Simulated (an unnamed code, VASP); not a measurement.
# Two plane-wave programs on La

```
La
1.0
    -2.12395    2.12395    2.12395
     2.12395   -2.12395    2.12395
     2.12395    2.12395   -2.12395
La
1
Direct
  0.00000 0.00000 0.00000
```

Alike in both runs: task single point; functional RPBE; k mesh 12 × 12 × 12; occupations fermi-dirac, width 0.1 eV; no spin polarisation.

|  | VASP | unnamed code |
| --- | --- | --- |
| version | VASP 6.6.1 | unnamed code |
| potentials or method | VASP PAW PBE potentials, release 64 (La) | plane waves (420 eV) with PAW, scalar-relativistic |
| plane-wave cutoff (eV) | 520 | 420 |
| valence electrons in the cell | 11 | 11 |

The unnamed code gave:

| Quantity | Value |
| --- | --- |
| pressure (GPa) | 1.0 |

Task: What did VASP give for the same quantities?

Result: Pressure (GPa): 1.1.

VASP's potentials were made for PBE, not for RPBE.

Spin-orbit coupling is off throughout.

Time and hardware:

|  | VASP | unnamed code |
| --- | --- | --- |
| wall time | not given | 1.1 s |
| run on | 1 core | 2 threads |
| processor | Intel Xeon Platinum 8259CL (Skylake/Cascade Lake) | Arm Neoverse V1 |
| launch command | `mpirun -np 1 vasp_std > vasp.out` | not recorded |

Each run was timed once on a shared host, so it is rough. A time includes anything else that the run computed. The unnamed code was a development build. These times show the scale of the cost.
